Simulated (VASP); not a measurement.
# SiO2 (P-1) in VASP: further runs

Runs on SiO2. Level: LDA. Tasks: single point.

All numbers are computed with VASP 6.6.1; they aren't measurements. Logs are shortened: lines on timing, memory, paths and dates and some standing lists are left out, and cuts for length are marked.

## (1) The cell of the first run

The typed cell holds 12 atoms: a = 8.847 Å, b = 7.824 Å, c = 5.228 Å, α = 82.29°, β = 60.91°, γ = 36.65°.

## (2) Single point, LDA (biaxial strain in the a-b plane: +1.5 %, then relaxed in part)

The input, INCAR:

```
SYSTEM = SiO2
ALGO     = Normal         ! electronic algorithm
EDIFF    = 1E-6           ! SCF threshold, eV
ENCUT    = 520            ! plane-wave cutoff, eV
GGA      = CA             ! functional
ISIF     = 2              ! what is computed and relaxed
ISMEAR   = 0              ! smearing method
LASPH    = .TRUE.         ! aspherical terms in the spheres
LCHARG   = .TRUE.         ! write CHGCAR
LELF     = .TRUE.         ! ELF
LREAL    = .FALSE.        ! projectors in reciprocal space
LVHAR    = .TRUE.       
LWAVE    = .FALSE.        ! write WAVECAR
NBANDS   = 44             ! bands
NELM     = 100            ! most SCF steps
PREC     = Accurate       ! precision mode
SIGMA    = 0.02           ! smearing width, eV
```

The input, KPOINTS:

```
k-points
0
G
  6 6 6
  0 0 0
```

The input, POSCAR:

```
SiO2
1.0
   -0.0275348132      4.7554268562      7.4607439294
    2.3618304734     -0.0103016526      7.4585339779
    2.2733098410      4.7079183776      0.0220183490
Si O
4 8
Direct
    0.5623494088      0.5633253270      0.9386478287
    0.3166680231      0.3123575131      0.6824781840
    0.6876505912      0.6866746730      0.3113521713
    0.9333319769      0.9376424869      0.5675218160
    0.6250000000      0.1250000000      0.6250000000
    0.6250000000      0.6250000000      0.1250000000
    0.6250000000      0.6250000000      0.6250000000
    0.1250000000      0.6250000000      0.6250000000
    0.1869118909      0.8134057981      0.1880474801
    0.8049850531      0.1918363873      0.8204928924
    0.4450149469      0.0581636127      0.4295071076
    0.0630881091      0.4365942019      0.0619525199
```

Potentials or basis: VASP PAW LDA potentials, release 64 (Si, O).

Command:

```
$ cat potpaw_LDA.64/Si/POTCAR potpaw_LDA.64/O/POTCAR > POTCAR
$ mpirun -np 1 vasp_std > vasp.out
```

OUTCAR:

```text
SYSTEM = SiO2
   EDIFF = 1E-6
   ENCUT = 520
   GGA = CA
   ISIF = 2
   ISMEAR = 0
   LASPH = .TRUE.
   LREAL = .FALSE.
   NELM = 100
   PREC = Accurate

 ion  position               nearest neighbor table
   1  0.562  0.563  0.939-   7 1.60   6 1.60   9 1.61  10 1.62   4 3.00   4 3.01
   2  0.317  0.312  0.682-   5 1.61   8 1.61  12 1.61  11 1.62   3 3.00   3 3.01
   3  0.688  0.687  0.311-   7 1.60   6 1.60  12 1.61  11 1.62   2 3.00   2 3.01
   4  0.933  0.938  0.568-   5 1.61   8 1.61   9 1.61  10 1.62   1 3.00   1 3.01
   5  0.625  0.125  0.625-   2 1.61   4 1.61
   6  0.625  0.625  0.125-   1 1.60   3 1.60
   7  0.625  0.625  0.625-   1 1.60   3 1.60
   8  0.125  0.625  0.625-   2 1.61   4 1.61
   9  0.187  0.813  0.188-   4 1.61   1 1.61
  10  0.805  0.192  0.820-   4 1.62   1 1.62
  11  0.445  0.058  0.430-   2 1.62   3 1.62
  12  0.063  0.437  0.062-   2 1.61   3 1.61

  Warning from LATTYP: Got some problem with cell dimensions!
  Tried to take original basis but could not verify dimensions!
  LATTYP: Found a triclinic cell.
 ALAT       =     5.3311574331
 B/A-ratio  =     1.6595757653
 C/A-ratio  =     0.8746835230
 COS(alpha) =     0.0061932821
 COS(beta)  =     0.4592311347
 COS(gamma) =     0.4822281532

  Lattice vectors:

 A1 = (   2.3893652866,  -4.7657285088,  -0.0022099515)
 A2 = (   0.0275348132,  -4.7554268562,  -7.4607439294)
 A3 = (   4.6626751276,  -0.0578101312,   0.0198083975)

Analysis of symmetry for initial positions (statically):
=====================================================================
 Subroutine PRICEL returns:
 Original cell was already a primitive cell.

 Routine SETGRP: Setting up the symmetry group for a
 triclinic supercell.

 Subroutine GETGRP returns: Found  2 space group operations
 (whereof  1 operations were pure point group operations)
 out of a pool of  2 trial point group operations.

The static configuration has the point symmetry C_1 .
 The point group associated with its full space group is S_2 .

Analysis of symmetry for dynamics (positions and initial velocities):
=====================================================================
 Subroutine PRICEL returns:
 Original cell was already a primitive cell.

 Routine SETGRP: Setting up the symmetry group for a
 triclinic supercell.

 Subroutine GETGRP returns: Found  2 space group operations
 (whereof  1 operations were pure point group operations)
 out of a pool of  2 trial point group operations.

The dynamic configuration has the point symmetry C_1 .
 The point group associated with its full space group is S_2 .

 Subroutine INISYM returns: Found  2 space group operations
 (whereof  1 operations are pure point group operations),
 and found     1 'primitive' translations

----------------------------------------------------------------------------------------

                                     Primitive cell

  volume of cell :     164.4835

  direct lattice vectors                    reciprocal lattice vectors
    -0.027534813  4.755426856  7.460743929    -0.213482790  0.102767483  0.067743719
     2.361830473 -0.010301653  7.458533978     0.212908086 -0.103117875  0.066512388
     2.273309841  4.707918378  0.022018349     0.216102960  0.108377934 -0.068281794

  length of vectors
     8.847459677  7.823559191  5.228089316     0.246424975  0.245737761  0.251214389

  position of ions in fractional coordinates (direct lattice)
     0.562349409  0.563325327  0.938647829
     0.316668023  0.312357513  0.682478184
     0.687650591  0.686674673  0.311352171
     0.933331977  0.937642487  0.567521816
     0.625000000  0.125000000  0.625000000
     0.625000000  0.625000000  0.125000000
     0.625000000  0.625000000  0.625000000
     0.125000000  0.625000000  0.625000000
     0.186911891  0.813405798  0.188047480
     0.804985053  0.191836387  0.820492892
     0.445014947  0.058163613  0.429507108
     0.063088109  0.436594202  0.061952520

  ion indices of the primitive-cell ions
   primitive index   ion index
                 1           1
                 2           2
                 3           3
                 4           4
                 5           5
                 6           6
                 7           7
                 8           8
                 9           9
                10          10
                11          11
                12          12

----------------------------------------------------------------------------------------

 KPOINTS: k-points

Automatic generation of k-mesh.
 Grid dimensions read from file:
 generate k-points for:    6    6    6

 Generating k-lattice:

  Cartesian coordinates                     Fractional coordinates (reciprocal lattice)
    -0.035580465  0.017127914  0.011290620     0.166666667  0.000000000  0.000000000
     0.035484681 -0.017186313  0.011085398     0.000000000  0.166666667 -0.000000000
     0.036017160  0.018062989 -0.011380299    -0.000000000 -0.000000000  0.166666667

  Length of vectors
     0.041070829  0.040956294  0.041869065

  Shift w.r.t. Gamma in fractional coordinates (k-lattice)
     0.000000000  0.000000000  0.000000000

 Subroutine IBZKPT returns following result:
 ===========================================

 Found    112 irreducible k-points:

 Following reciprocal coordinates:
            Coordinates               Weight
  0.000000  0.000000  0.000000      1.000000
  0.166667 -0.000000  0.000000      2.000000
  0.333333 -0.000000  0.000000      2.000000
  0.500000  0.000000  0.000000      1.000000
 -0.000000  0.166667 -0.000000      2.000000
  0.166667  0.166667 -0.000000      2.000000
[... 16 lines left out ...]
  0.333333 -0.000000  0.166667      2.000000
  0.500000  0.000000  0.166667      2.000000
 [... further k-points ...]
   k-points           NKPTS =    112   k-points in BZ     NKDIM =    112   number of bands    NBANDS=     44
   number of dos      NEDOS =    301   number of ions     NIONS =     12
   total plane-waves  NPLWV = 168000
   dimension x,y,z NGX =    70 NGY =   60 NGZ =   40
   dimension x,y,z NGXF=   140 NGYF=  120 NGZF=   80
   ions per type =               4   8
   NGX,Y,Z   is equivalent  to a cutoff of  13.15, 12.75, 12.72 a.u.
   NGXF,Y,Z  is equivalent  to a cutoff of  26.31, 25.50, 25.44 a.u.
 SYSTEM =  SiO2
   PREC   = accura    normal or accurate (medium, high low for compatibility)
   ISTART =      0    job   : 0-new  1-cont  2-samecut
   ICHARG =      2    charge: 1-file 2-atom 10-const
   ISPIN  =      1    spin polarized calculation?
   LNONCOLLINEAR =      F non collinear calculations
   LSORBIT =      F    spin-orbit coupling
   LASPH  =      T    aspherical Exc in radial PAW
   ENCUT  =  520.0 eV  38.22 Ry    6.18 a.u.  16.45 14.55  9.72*2*pi/ulx,y,z
   NELM   =    100;   NELMIN=  2; NELMDL= -5     # of ELM steps
   EDIFF  = 0.1E-05   stopping-criterion for ELM
   LREAL  =      F    real-space projection
   EDIFFG = 0.1E-04   stopping-criterion for IOM
   NSW    =      0    number of steps for IOM
   IBRION =     -1    ionic relax: 0-MD 1-quasi-New 2-CG
   NFREE  =      0    steps in history (QN), initial steepest desc. (CG)
   ISIF   =      2    stress and relaxation
   ISYM   =      2    0-nonsym 1-usesym 2-fastsym
   POTIM  = 0.5000    time-step for ionic-motion
   TEBEG  =    0.0;   TEEND  =   0.0 temperature during run
   PSTRESS=    0.0 pullay stress
   NELECT =      64.0000    total number of electrons
   NUPDOWN=      -1.0000    fix difference up-down
   EMIN   =  10.00;   EMAX   =-10.00  energy-range for DOS
   EFERMI =   0.00;   METHOD = LEGACY
   ISMEAR =     0;   SIGMA  =   0.02  broadening in eV -4-tet -1-fermi 0-gaus
   EFERMI_NEDOS =   21; number of points for ismear=-14 and -15
   IALGO  =     38    algorithm
   IMIX   =      4    mixing-type and parameters
     AMIX     =   0.40;   BMIX     =  1.00
     AMIX_MAG =   1.60;   BMIX_MAG =  1.00
  volume/ion in A,a.u.               =      13.71        92.50
  Fermi-wavevector in a.u.,A,eV,Ry     =   1.195164  2.258532 19.434782  1.428416
  Thomas-Fermi vector in A             =   2.331136
   LORBIT       =      0    0 simple, 1 ext, 2 COOP (PROOUT), +10 PAW based schemes
   GGA     = CA    functional components
   LHFCALC =     F    Hartree Fock is set to
   AEXX    =    0.0000 exact exchange contribution
   IVDW    =     0    specifies the selected vdW correction
   LEPSILON=     F    determine dielectric tensor
   LRPA    =     F    only Hartree local field effects (RPA)
 non-spin polarized calculation
 Gauss-broadening in eV      SIGMA  =   0.02
  energy-cutoff  :      520.00
  volume of cell :      164.48
 maximum number of plane-waves:      4450
 NGX is ok and might be reduce to    70
   NGX = 33   NGY = 29   NGZ = 19

 number of electron      63.9999999 magnetization

 Free energy of the ion-electron system (eV)
  ---------------------------------------------------
  ext. energy  EPLUGINS =         0.00000000
  ---------------------------------------------------
  free energy    TOTEN  =      -103.65562652 eV

  energy without entropy =     -103.65562652  energy(sigma->0) =     -103.65562652

 E-fermi :   0.3597     XC(G=0):  -9.2794

 val. band max:        0.2170039973   @ k =   0.0000   0.0000   0.0000
 cond. band min:       5.7107816816   @ k =   0.0000   0.0000   0.0000
 fundamental gap:      5.4937776842
 Fermi energy:         0.3597225975

 k-point     1 :       0.0000    0.0000    0.0000
  band No.  band energies     occupation
      1     -18.9777      2.00000
      2     -18.0575      2.00000
      3     -18.0113      2.00000
      4     -16.9062      2.00000
      5     -16.8205      2.00000
      6     -16.7850      2.00000
[... 36 lines left out ...]
     43      11.8351      0.00000
     44      12.2254      0.00000
[... 1040 lines left out ...]
      4     -17.4082      2.00000
      5     -16.8494      2.00000
      6     -16.8176      2.00000
[... 36 lines left out ...]
     43      11.3730      0.00000
     44      11.4817      0.00000

 [... further k-points ...]

------------------------ aborting loop because EDIFF is reached ----------------------------------------

  FORCE on cell =-STRESS in cart. coord.  units (eV):
  Direction    XX          YY          ZZ          XY          YZ          ZX
  --------------------------------------------------------------------------------------
  -------------------------------------------------------------------------------------
  Total       -0.2246652     -2.1492275     -2.1967997      1.2761023     -0.0621251     -0.8741525
  in kB       -2.1883862    -20.9348881    -21.3982718     12.4300752     -0.6051396     -8.5148198
  external PRESSURE =     -14.8405154 kB  Pullay stress =       0.0000000 kB

 VOLUME and BASIS-vectors are now :
 -----------------------------------------------------------------------------
  energy-cutoff  :      520.00
  volume of cell :      164.48
      direct lattice vectors                 reciprocal lattice vectors
    -0.027534813  4.755426856  7.460743929    -0.213482790  0.102767483  0.067743719
     2.361830473 -0.010301653  7.458533978     0.212908086 -0.103117875  0.066512388
     2.273309841  4.707918378  0.022018349     0.216102960  0.108377934 -0.068281794

 POSITION                                       TOTAL-FORCE (eV/Angst)
 -----------------------------------------------------------------------------------
      3.44883      7.08749      8.41779        -0.002282      0.001777      0.036261
      2.28050      4.71573      4.70734        -0.002093     -0.000915      0.041041
      2.31067      4.72882     10.25883         0.002282     -0.001777     -0.036261
      3.47901      7.10058     13.96929         0.002093      0.000915     -0.041041
      1.69884      5.91330      5.60904         0.000000      0.000000      0.000000
      1.74310      3.55419      9.32730        -0.000000      0.000000      0.000000
      2.87975      5.90815      9.33831         0.000000      0.000000      0.000000
      2.89352      3.53044      5.60794         0.000000      0.000000      0.000000
      2.34347      1.76578      7.46546        -0.001207     -0.035799      0.000912
      2.29615      7.68888      7.45467         0.002922      0.034352     -0.000495
      1.10152      4.13772      3.76341        -0.002922     -0.034352      0.000495
      1.17026      0.58718      3.72840         0.001207      0.035799     -0.000912
 -----------------------------------------------------------------------------------
    total drift:                               -0.000000     -0.000000      0.000000

  FREE ENERGIE OF THE ION-ELECTRON SYSTEM (eV)
  ---------------------------------------------------
  free  energy   TOTEN  =      -103.6556265177 eV

  energy  without entropy=     -103.6556265177  energy(sigma->0) =     -103.65562652
```

Wall time 30 min (1 thread of Oxide Virtual Turin-like, shared host); peak memory 0.65 GiB.

Results:

```yaml
Free_energy: -103.6556 eV
Pressure: -1.5 GPa
Largest_force: 0.041 eV/Å
Band_gap_on_the_k_mesh: 5.49 eV
```

Forces in eV/Å, atoms in the order of the input:
```
Si  -0.002  0.002  0.036
Si  -0.002 -0.001  0.041
Si   0.002 -0.002 -0.036
Si   0.002  0.001 -0.041
O    0.000  0.000  0.000
O    0.000  0.000  0.000
O    0.000  0.000  0.000
O    0.000  0.000  0.000
O   -0.001 -0.036  0.001
O    0.003  0.034  0.000
O   -0.003 -0.034  0.000
O    0.001  0.036 -0.001
```

Stress tensor (GPa, compression positive):
```
-0.22  1.24 -0.85
 1.24 -2.09 -0.06
-0.85 -0.06 -2.14
```

Levels at points of the mesh, in eV from the valence-band top:
```tsv
k point	band 29	band 30	band 31	band 32	band 33	band 34	band 35	band 36
(0.00, 0.00, 0.00)	-0.65	-0.47	-0.03	0.00	5.49	7.90	8.01	8.34
(0.50, 0.00, 0.00)	-0.61	-0.59	-0.33	-0.24	7.92	8.47	8.80	9.11
(0.00, 0.50, 0.00)	-0.64	-0.57	-0.33	-0.24	7.97	8.45	8.67	9.20
(0.50, 0.50, 0.00)	-0.65	-0.59	-0.18	-0.13	6.56	6.67	8.41	8.54
(0.00, 0.00, 0.50)	-0.65	-0.61	-0.38	-0.26	7.83	8.53	8.67	9.15
(0.50, 0.00, 0.50)	-0.92	-0.91	-0.26	-0.25	7.65	7.74	9.17	9.25
(0.00, 0.50, 0.50)	-0.92	-0.91	-0.14	-0.12	7.98	7.99	8.71	8.74
(0.50, 0.50, 0.50)	-0.64	-0.60	-0.36	-0.27	7.85	8.49	8.54	9.21
```

Caveat: the cell differs from its parent crystal (biaxial strain in the a-b plane: +1.5 %, then relaxed in part).

(Continued in part 2 of 2.)
